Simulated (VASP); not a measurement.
# Ca (I4/mmm) in VASP: further runs, part 2 of 2

VASP 6.6.1. The steps go on from the part before.

### 3 Single point, LDA (strain +0.050 along x and y, +0.000 along z)

The input, INCAR:

```
SYSTEM = Ca
PREC = Accurate ; ENCUT = 520
EDIFF = 1E-6 ; ISMEAR = 0
SIGMA = 0.15 ; LREAL = .FALSE.
LASPH = .TRUE. ; NELM = 80
ALGO = Fast ; ISIF = 2
LWAVE = .FALSE. ; LCHARG = .FALSE.
GGA = CA ; NBANDS = 11
```

The input, KPOINTS:

```
Automatic mesh
0
G
  16 16 16
  0 0 0
```

The input, POSCAR:

```
Ca
1.0
   -2.3520000000      2.3520000000      2.2400000000
    2.3520000000     -2.3520000000      2.2400000000
    2.3520000000      2.3520000000     -2.2400000000
Ca
1
Direct
    0.0000000000      0.0000000000      0.0000000000
```

Potentials or basis: VASP PAW LDA potentials, release 64 (Ca_sv).

Launch:

```
$ cat potpaw_LDA.64/Ca_sv/POTCAR > POTCAR
$ mpirun -np 1 vasp_std > vasp.out
```

OUTCAR:

```text
SYSTEM = Ca
   PREC = Accurate
   ENCUT = 520
   EDIFF = 1E-6
   ISMEAR = 0
   LREAL = .FALSE.
   LASPH = .TRUE.
   NELM = 80
   ISIF = 2
   GGA = CA

 ion  position               nearest neighbor table
   1  0.000  0.000  0.000-

  LATTYP: Found a body centered tetragonal cell.
 ALAT       =     4.7040000000
 C/A-ratio  =     0.9523809524

  Lattice vectors:

 A1 = (  -2.3520000000,   2.3520000000,   2.2400000000)
 A2 = (   2.3520000000,  -2.3520000000,   2.2400000000)
 A3 = (   2.3520000000,   2.3520000000,  -2.2400000000)

Analysis of symmetry for initial positions (statically):
=====================================================================
 Subroutine PRICEL returns:
 Original cell was already a primitive cell.

 Routine SETGRP: Setting up the symmetry group for a
 body centered tetragonal supercell.

 Subroutine GETGRP returns: Found 16 space group operations
 (whereof 16 operations were pure point group operations)
 out of a pool of 16 trial point group operations.

The static configuration has the point symmetry D_4h.

Analysis of symmetry for dynamics (positions and initial velocities):
=====================================================================
 Subroutine PRICEL returns:
 Original cell was already a primitive cell.

 Routine SETGRP: Setting up the symmetry group for a
 body centered tetragonal supercell.

 Subroutine GETGRP returns: Found 16 space group operations
 (whereof 16 operations were pure point group operations)
 out of a pool of 16 trial point group operations.

The dynamic configuration has the point symmetry D_4h.

 Subroutine INISYM returns: Found 16 space group operations
 (whereof 16 operations are pure point group operations),
 and found     1 'primitive' translations

----------------------------------------------------------------------------------------

                                     Primitive cell

  volume of cell :      49.5659

[... 112 lines left out ...]
   LHFCALC =     F    Hartree Fock is set to
   AEXX    =    0.0000 exact exchange contribution
   IVDW    =     0    specifies the selected vdW correction
   LEPSILON=     F    determine dielectric tensor
   LRPA    =     F    only Hartree local field effects (RPA)
 non-spin polarized calculation
 RMM-DIIS sequential band-by-band and
 Gauss-broadening in eV      SIGMA  =   0.15
  energy-cutoff  :      520.00
  volume of cell :       49.57
 maximum number of plane-waves:      1361
 NGX is ok and might be reduce to    30

 number of electron      10.0000000 magnetization

 Free energy of the ion-electron system (eV)
  ---------------------------------------------------
  ext. energy  EPLUGINS =         0.00000000
  ---------------------------------------------------
  free energy    TOTEN  =        -2.05566552 eV

  energy without entropy =       -2.03768491  energy(sigma->0) =       -2.04667522

 E-fermi :   1.2462     XC(G=0):  -7.4611

 val. band max:        1.2455785048   @ k =  -0.4375   0.5000   0.1250
 cond. band min:       1.2465613875   @ k =   0.5000   0.5000   0.3125
 fundamental gap:      0.0009828827
 Fermi energy:         1.2461861497

 k-point     1 :       0.0000    0.0000    0.0000
  band No.  band energies     occupation
      1     -40.7527      2.00000
      2     -21.9755      2.00000
      3     -21.9727      2.00000
      4     -21.9727      2.00000
      5      -2.5314      2.00000
      6       3.0485      0.00000
      7       3.2381      0.00000
      8       3.2381      0.00000
      9       3.9449      0.00000
     10       4.1715      0.00000
     11      10.5751      0.00000
[... 309 lines left out ...]
 k-point    24 :      -0.0625    0.0625    0.0000
  band No.  band energies     occupation
      1     -40.7524      2.00000
      2     -21.9764      2.00000
      3     -21.9758      2.00000
      4     -21.9726      2.00000
      5      -2.4711      2.00000
      6       3.0325      0.00000
      7       3.2080      0.00000
      8       3.2812      0.00000
      9       3.9039      0.00000
     10       4.1678      0.00000
     11      10.3894      0.00000

 [... further k-points ...]

------------------------ aborting loop because EDIFF is reached ----------------------------------------

  FORCE on cell =-STRESS in cart. coord.  units (eV):
  Direction    XX          YY          ZZ          XY          YZ          ZX
  --------------------------------------------------------------------------------------
  -------------------------------------------------------------------------------------
  Total       -1.0202003     -1.0202003     -1.0218204      0.0000000      0.0000000      0.0000000
  in kB      -32.9771708    -32.9771708    -33.0295376      0.0000000      0.0000000      0.0000000
  external PRESSURE =     -32.9946264 kB  Pullay stress =       0.0000000 kB

 VOLUME and BASIS-vectors are now :
 -----------------------------------------------------------------------------
  energy-cutoff  :      520.00
  volume of cell :       49.57
      direct lattice vectors                 reciprocal lattice vectors
    -2.352000000  2.352000000  2.240000000     0.000000000  0.212585034  0.223214286
     2.352000000 -2.352000000  2.240000000     0.212585034  0.000000000  0.223214286
     2.352000000  2.352000000 -2.240000000     0.212585034  0.212585034  0.000000000

 POSITION                                       TOTAL-FORCE (eV/Angst)
 -----------------------------------------------------------------------------------
      0.00000      0.00000      0.00000         0.000000     -0.000000     -0.000000
 -----------------------------------------------------------------------------------
    total drift:                               -0.000000     -0.000000      0.000000

  FREE ENERGIE OF THE ION-ELECTRON SYSTEM (eV)
  ---------------------------------------------------
  free  energy   TOTEN  =        -2.0556655183 eV

  energy  without entropy=       -2.0376849141  energy(sigma->0) =       -2.04667522
```

Run time: 80 s. Hardware: 1 thread of AMD EPYC 9R45 (Zen 5), shared host; peak memory 0.26 GiB.

What came out:

- Free energy: -2.0557 eV
- Pressure: -3.3 GPa
- Band gap on the k mesh: zero (bands 5 and 6 overlap by 0.46 eV)

Levels at points of the mesh, in eV from the Fermi level:
```tsv
k point	band 3	band 4	band 5	band 6	band 7	band 8
(0.00, 0.00, 0.00)	-23.22	-23.22	-3.78	1.80	1.99	1.99
(0.50, 0.00, 0.00)	-23.25	-23.22	-0.84	-0.03	1.08	2.73
(0.50, 0.50, 0.00)	-23.25	-23.22	-0.96	-0.17	1.31	2.56
(0.50, 0.50, 0.50)	-23.28	-23.28	0.11	0.18	3.09	3.09
```

Caveat: the cell differs from its parent crystal (strain +0.050 along x and y, +0.000 along z); the cell stands under tension.
